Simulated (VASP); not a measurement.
Wanted: the native input for a VASP 6.6.1 run.

- Task: single point
- Functional: PBEsol
- Potentials or basis: VASP PAW PBE potentials, release 64 (Cs_sv, Br)
- Cutoff: 500 eV
- k mesh: 6 × 6 × 6
- Occupations: gaussian, width 0.02 eV
- Spin: no spin polarisation
- Dipole correction: no
- Further INCAR settings: ALGO = Normal; EDIFF = 1e-06; NBANDS = 15

The structure of CsBr lies in POSCAR:

```
CsBr
1.0
    0.0000000000      3.8527000000      3.8527000000
    3.8527000000      0.0000000000      3.8527000000
    3.8527000000      3.8527000000      0.0000000000
Cs Br
1 1
Direct
    0.0000000000      0.0000000000      0.0000000000
    0.2500000000      0.2500000000      0.2500000000
```

The input as run:

INCAR

```
SYSTEM = CsBr
  PREC = Accurate
  ENCUT = 500
  EDIFF = 1E-6
  ISMEAR = 0
  SIGMA = 0.02
  LREAL = .FALSE.
  LASPH = .TRUE.
  NELM = 120
  ALGO = Normal
  ISIF = 2
  LWAVE = .FALSE.
  LCHARG = .FALSE.
  GGA = PS
  NBANDS = 15
  GGA_COMPAT = .FALSE.
```

KPOINTS

```
Automatic mesh
0
G
  6 6 6
  0 0 0
```

Potentials or basis: VASP PAW PBE potentials, release 64 (Cs_sv, Br).

The run is started by

```bash
$ cat potpaw_PBE.64/Cs_sv/POTCAR potpaw_PBE.64/Br/POTCAR > POTCAR
$ mpirun -np 1 vasp_std > vasp.out
```

It gave:

```
Pressure               : 1.3 GPa
Band gap on the k mesh : 4.19 eV (least direct gap 4.56 eV)
```

Caveat: the PAW data sets were made with another functional, which shifts forces and pressure a little; spin-orbit coupling is left out, which moves the levels of the heavy elements.

Wall time 21 s on 1 thread of AMD EPYC 7R13 Processor (Zen 3), on a shared host, peak memory 0.21 GiB.
